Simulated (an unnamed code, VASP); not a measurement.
One calculation of ZnNiC6N6, two programs

```
Zn Ni C N
1.0
     0.00000    5.18222    5.18222
     5.18222    0.00000    5.18222
     5.18222    5.18222    0.00000
Zn Ni C N
1 1 6 6
Direct
  0.50000 0.50000 0.50000
  0.00000 0.00000 0.00000
  0.81875 0.18125 0.18125
  0.18125 0.81875 0.18125
  0.18125 0.18125 0.81875
  0.18125 0.81875 0.81875
  0.81875 0.18125 0.81875
  0.81875 0.81875 0.18125
  0.70683 0.29317 0.29317
  0.29317 0.70683 0.29317
  0.29317 0.29317 0.70683
  0.29317 0.70683 0.70683
  0.70683 0.29317 0.70683
  0.70683 0.70683 0.29317
```

Alike in both runs: functional PBE; k mesh 4 × 4 × 4; occupations gaussian, width 0.02 eV; no spin polarisation.

The unnamed code relaxed the structure, and its values are those at the end. VASP's run is a single point on that final structure, the one shown.

|  | VASP | unnamed code |
| --- | --- | --- |
| version | VASP 6.6.1 | unnamed code |
| potentials or method | VASP PAW PBE potentials, release 64 (Zn, Ni, C, N) | scalar-relativistic, plane waves, PAW |
| plane-wave cutoff (eV) | 520 | 420 |
| valence electrons in the cell | 76 | 84 |

VASP gave:

- gap on the k mesh at the Fermi level (eV): 3.12
- least direct gap on the mesh (eV): 3.26
- pressure (GPa): 0.5
- rms of the force components (eV/Å): 0.241

Q: Which values does the unnamed code return?

A: gap on the k mesh at the Fermi level (eV): 3.20; least direct gap on the mesh (eV): 3.34; pressure (GPa): 0.0; rms of the force components (eV/Å): 0.000.

One of these differences is far larger than is usual between the two programs; its cause wasn't traced. The functional is the same, so the differences come from potentials, cutoffs and numerics. VASP's potentials hold 76 valence electrons a cell and the unnamed code's 84, so a difference there can come from the potentials and not from the codes. The unnamed code's warnings: xc potential rough in thin density.

Noted on VASP's run: the standard files for N, O and F lose accuracy on very short bonds.

Cost of the runs:

|  | unnamed code | VASP |
| --- | --- | --- |
| wall time | 11 s | not given |
| run on | 1 thread | 1 core |
| processor | AMD EPYC 9R45 (Zen 5) | Intel Xeon Platinum 8488C (Sapphire Rapids) |
| launch command | `dft run input.yaml --threads 1 --pin off --max-ram 2560MiB --backend cpu --events-out ev --progress --plain --runs-dir out` | `mpirun -np 1 vasp_std > vasp.out` |

Each run was timed once on a host shared with other jobs, which can slow it. The unnamed code's time covers its whole relaxation, of 4 steps. The unnamed code was a development build.
